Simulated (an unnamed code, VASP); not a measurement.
**Two plane-wave programs on Mo**

```xyz
2
Lattice="2.7361 0.0000 0.0000 -1.3680 2.3695 0.0000 0.0000 0.0000 4.9099" Properties=species:S:1:pos:R:3 pbc="T T T"
Mo    0.0000    1.5797    1.2275
Mo    1.3680    0.7898    3.6824
```

Alike in both runs: functional r2SCAN; k mesh 9 × 9 × 4; occupations gaussian, width 0.1 eV; no spin polarisation.

The unnamed code relaxed the structure, and its values are those at the end. VASP's run is a single point on that final structure, the one shown.

|  | VASP | unnamed code |
| --- | --- | --- |
| version | VASP 6.6.1 | unnamed code |
| potentials or method | VASP PAW PBE potentials, release 64 (Mo_sv) | scalar-relativistic, plane waves, PAW |
| plane-wave cutoff (eV) | 550 | 500 |
| valence electrons in the cell | 28 | 28 |

The unnamed code gave:

- gap on the k mesh at the Fermi level (eV): none
- pressure (GPa): 0.0

**Question.** Which values does VASP return?

**Answer.** gap on the k mesh at the Fermi level (eV): none; pressure (GPa): 1.0.

VASP's potentials were made for PBE, not for r2SCAN. A gap of «none» marks a metal or a gap that the smearing closes. The functional is the same, so the differences come from potentials, cutoffs and numerics.
